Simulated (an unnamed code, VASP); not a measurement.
As: VASP beside the unnamed code

```xyz
4
Lattice="1.8653 -5.4398 0.0000 1.8653 5.4398 0.0000 0.0000 0.0000 4.2766" Properties=species:S:1:pos:R:3 pbc="T T T"
As    1.8653    4.2212    4.0403
As    1.8653   -1.2185    2.3746
As    1.8653   -4.2212    0.2363
As    1.8653    1.2185    1.9020
```

Alike in both runs: functional PBEsol; k mesh 10 × 10 × 8; occupations gaussian, width 0.01 eV; no spin polarisation.

The unnamed code relaxed the structure, and its values are those at the end. VASP's run is a single point on that final structure, the one shown.

```csv
,VASP,unnamed code
version,VASP 6.6.1,unnamed code
potentials or method,"VASP PAW PBE potentials, release 64 (As_d)","scalar-relativistic, plane waves, PAW"
plane-wave cutoff (eV),510,420
valence electrons in the cell,60,60
```

VASP gave:

| Property | Result |
| --- | --- |
| gap on the k mesh at the Fermi level (eV) | none |
| pressure (GPa) | 0.1 |
| rms of the force components (eV/Å) | 0.006 |

Q: What did the unnamed code give for the same quantities?

A: gap on the k mesh at the Fermi level (eV): none; pressure (GPa): 0.0; rms of the force components (eV/Å): 0.001.

VASP's potentials were made for PBE, not for PBEsol. A gap of «none» marks a metal or a gap that the smearing closes.

Cost of the runs:

|  | VASP | unnamed code |
| --- | --- | --- |
| wall time | not given | 116 s |
| run on | 1 core | 1 thread |
| processor | Intel Xeon Platinum 8259CL (Skylake/Cascade Lake) | AMD EPYC 9B14 (Zen 4) |
| launch command | `mpirun -np 1 vasp_std > vasp.out` | `dft run input.yaml --threads 1 --pin off --max-ram 2560MiB --backend cpu --events-out ev --progress --plain --runs-dir out` |

Each time is that of a single run on a shared host, so it is rough. The unnamed code's time covers its whole relaxation, of 7 steps. The unnamed code was a development build.
